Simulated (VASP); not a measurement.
Input of a VASP 6.6.1 run:

Contents of INCAR:

```
SYSTEM = PaTe
PREC = Accurate
ENCUT = 520
EDIFF = 1E-6
ISMEAR = 0
SIGMA = 0.05
LREAL = .FALSE.
LASPH = .TRUE.
NELM = 150
ALGO = Normal
ISIF = 2
LWAVE = .FALSE.
LCHARG = .TRUE.
ISPIN = 2
MAGMOM = 1.94 1.94 -0.06 -0.06
LORBIT = 11
LMAXMIX = 6
LDAU = .TRUE.
LDAUTYPE = 2
LDAUL = 3 -1
LDAUU = 3 0
LDAUJ = 0 0
LDAUPRINT = 1
GGA = PE
LELF = .TRUE.
LVHAR = .TRUE.
NBANDS = 31
```

Contents of KPOINTS:

```
Automatic mesh
0
G
  6 6 4
  0 0 0
```

The input POSCAR:

```
PaTe
1.0
    4.0903938330      0.0000000000      0.0000000000
    0.0000000000      4.0903938330      0.0000000000
    0.0000000000      0.0000000000      9.5794360041
Pa Te
2 2
Direct
    0.0000000000      0.5000000000      0.0000000000
    0.5000000000      0.0000000000      0.5000000000
    0.0000000000      0.0000000000      0.2500000000
    0.0000000000      0.0000000000      0.7500000000
```

Potentials or basis: VASP PAW PBE potentials, release 64 (Pa, Te).

Command:

```console
$ cat potpaw_PBE.64/Pa/POTCAR potpaw_PBE.64/Te/POTCAR > POTCAR
$ mpirun -np 1 vasp_std > vasp.out
```

Problem. Estimate the site moments.

Solution. Pa +1.29; Te -0.03 μB.

Problem. What does it give for the pressure?

Solution. -2.7 GPa.

Problem. Estimate the net moment.

Solution. 3.14 μB per cell.

Stress tensor (GPa, compression positive):
```
-3.15  0.00  0.00
 0.00 -3.15  0.00
 0.00  0.00 -1.93
```

Caveat: the U is typed as a test and isn't derived for this compound.

Run time: the PBE+U single point behind this (4 atoms in its input) needed 7.8 min (wall time) on one MPI rank of Intel Xeon 6975P-C (Granite Rapids). The host was shared, so the time is rough.
